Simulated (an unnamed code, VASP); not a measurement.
P: VASP beside the unnamed code

File INCAR:

```
SYSTEM = P
PREC     = Accurate       ! precision mode
ENCUT    = 520            ! plane-wave cutoff, eV
EDIFF    = 1E-6           ! SCF threshold, eV
ISMEAR   = 0              ! smearing method
SIGMA    = 0.05           ! smearing width, eV
LREAL    = .FALSE.        ! projectors in reciprocal space
LASPH    = .TRUE.         ! aspherical terms in the spheres
NELM     = 60             ! most SCF steps
ALGO     = Normal         ! electronic algorithm
ISIF     = 2              ! what is computed and relaxed
LWAVE    = .FALSE.        ! write WAVECAR
LCHARG   = .FALSE.        ! write CHGCAR
GGA      = PS             ! functional
NBANDS   = 18             ! bands
```

File KPOINTS:

```
Automatic mesh
0
G
  8 1 6
  0 0 0
```

Contents of POSCAR:

```
P
1.0
    3.0216177471      0.0000000000      0.0000000000
    0.0000000000     32.0847673518      0.0000000000
    0.0000000000      0.0000000000      4.4369101505
P
4
Direct
    0.0000000000      0.9696876239      0.5826201324
    0.0000000000      0.0303123761      0.4173798676
    0.5000000000      0.0303123761      0.0826201324
    0.5000000000      0.9696876239      0.9173798676
```

Input for the unnamed code:

```yaml
crystal:
  lattice:
    - [3.0216177471, 0.0, 0.0]
    - [0.0, 32.0847673518, 0.0]
    - [0.0, 0.0, 4.4369101505]
  atoms:
    - { symbol: P, position: [0.0, 0.9696876239, 0.5826201324] }
    - { symbol: P, position: [0.0, 0.0303123761, 0.4173798676] }
    - { symbol: P, position: [0.5, 0.0303123761, 0.0826201324] }
    - { symbol: P, position: [0.5, 0.9696876239, 0.9173798676] }
basis:
  ecutwfc: 420
kpoints:
  mp_grid: { grid: [8, 1, 6] }
hamiltonian:
  xc: pbesol
scf:
  occupations: { method: gaussian, width: 0.05 }
output:
  forces: true
  stress: true
  eigenvalues: true
```

Change from the starting cell: strain -0.080 along x and y, +0.000 along z, atoms carried along.

Alike in both runs: task single point; functional PBEsol; k mesh 8 × 1 × 6; occupations gaussian, width 0.05 eV; no spin polarisation.

|  | VASP | unnamed code |
| --- | --- | --- |
| version | VASP 6.6.1 | unnamed code |
| potentials or method | VASP PAW PBE potentials, release 64 (P) | scalar-relativistic, plane waves, PAW |
| plane-wave cutoff (eV) | 520 | 420 |
| valence electrons in the cell | 20 | 20 |

```csv
,VASP,unnamed code,unnamed code less VASP
gap on the k mesh at the Fermi level (eV),0.72,0.69,-0.032
least direct gap on the mesh (eV),1.08,1.04,-0.037
rms of the force components (eV/Å),1.183,1.203,+0.0195
```

VASP's potentials were made for PBE, not for PBEsol. Atom by atom the forces differ by 0.020 eV/Å (rms over components).

Cost of the runs:

|  | VASP | unnamed code |
| --- | --- | --- |
| wall time | not given | 3.6 s |
| run on | 1 core | 2 threads |
| processor | Intel Xeon Platinum 8488C (Sapphire Rapids) | AMD EPYC 7R43 (Zen 3) |
| launch command | `mpirun -np 1 vasp_std > vasp.out` | `dft run input.yaml --threads 2 --pin off --max-ram 5120MiB --backend cpu --events-out ev --progress --plain --runs-dir out` |

Each run was timed once on a host shared with other jobs, which can slow it. A time includes anything else that the run computed. The unnamed code was a development build.
